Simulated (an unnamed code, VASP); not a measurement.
**Sr2C: VASP beside the unnamed code**

INCAR

```
  PREC = Accurate
  ENCUT = 600
  EDIFF = 1E-6
  ISMEAR = -1
  SIGMA = 0.05
  LREAL = F
  LASPH = T
  NELM = 80
  ALGO = Normal
  ISIF = 3
  LWAVE = F
  LCHARG = F
  GGA = PE
  IBRION = 2
  NSW = 100
  EDIFFG = -0.005
```

File KPOINTS:

```
regular mesh
0
Gamma
  8 8 8
```

POSCAR

```
Sr2C
1.0
    0.0000000000      3.6375756541      3.6375756541
    3.6375756541      0.0000000000      3.6375756541
    3.6375756541      3.6375756541      0.0000000000
C Sr
1 2
Direct
    0.0000000000      0.0000000000      0.0000000000
    0.2500000000      0.2500000000      0.2500000000
    0.7500000000      0.7500000000      0.7500000000
```

Input for the unnamed code:

```yaml
crystal:
  lattice:
    - [0.0, 3.6375756541, 3.6375756541]
    - [3.6375756541, 0.0, 3.6375756541]
    - [3.6375756541, 3.6375756541, 0.0]
  atoms:
    - { symbol: C, position: [0.0, 0.0, 0.0] }
    - { symbol: Sr, position: [0.25, 0.25, 0.25] }
    - { symbol: Sr, position: [0.75, 0.75, 0.75] }
kpoints:
  mp_grid: { grid: [8, 8, 8] }
scf:
  occupations: { method: fermi_dirac, width: 0.05 }
hamiltonian:
  xc: pbe
  pseudopotentials: { kind: paw }
output:
  forces: true
  stress: true
relax:
  f_tol: 0.005
  max_steps: 80
  cell: {}
```

Alike in both runs: task relaxation of cell and atoms; functional PBE; k mesh 8 × 8 × 8; occupations fermi-dirac, width 0.05 eV; no spin polarisation.

```csv
,VASP,unnamed code
version,VASP 6.6.1,unnamed code
potentials or method,"VASP PAW PBE potentials, release 64 (C, Sr_sv)","PAW with the unnamed code's default frozen-core files, scalar-relativistic"
plane-wave cutoff (eV),600,420
valence electrons in the cell,24,24
```

The unnamed code gave:

| Item | Value |
| --- | --- |
| relaxed volume (Å³/atom) | 25.62 |
| relaxed cell length with the largest relative difference (Å) | 4.772 |

Q: Estimate VASP's values.

A: Relaxed volume (Å³/atom): 25.73; relaxed cell length with the largest relative difference (Å): 4.779.

Noted on VASP's run: the volume moved by over 15 %.
